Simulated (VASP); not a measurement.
Here is a VASP 6.6.1 calculation.

The input INCAR:

```
SYSTEM = GaN
PREC = Accurate ; ENCUT = 600
EDIFF = 1E-6 ; ISMEAR = 0
SIGMA = 0.01 ; LREAL = .False.
LASPH = .True. ; NELM = 120
ALGO = Normal ; ISIF = 2
LWAVE = .False. ; LCHARG = .False.
GGA = PE ; NBANDS = 16
GGA_COMPAT = .False.
```

Contents of KPOINTS:

```
Automatic mesh
0
Gamma
  6 6 6
  0 0 0
```

File POSCAR:

```
GaN
1.0
    0.0000000000      2.1085152350      2.1085152350
    2.1085152350      0.0000000000      2.1085152350
    2.1085152350      2.1085152350      0.0000000000
Ga N
1 1
Direct
    0.0000000000      0.0000000000      0.0000000000
    0.5000000000      0.5000000000      0.5000000000
```

Potentials or basis: VASP PAW PBE potentials, release 64 (Ga_d, N).

Launch:

```console
$ cat potpaw_PBE.64/Ga_d/POTCAR potpaw_PBE.64/N/POTCAR > POTCAR
$ mpirun -np 1 vasp_std > vasp.out
```

Estimate the band gap on the k mesh.

0.61 eV, indirect (least direct gap 2.83 eV).

Predict the pressure.

8.7 GPa.

Caveat: the k points lie up to 0.43 Å⁻¹ apart. A k mesh can miss the band edges.

Cost: the PBE single point behind this (2 atoms in its input) needed 5.6 s on one MPI rank of AMD EPYC 7R13 (Zen 3). The host was shared with other jobs, which can slow a run.
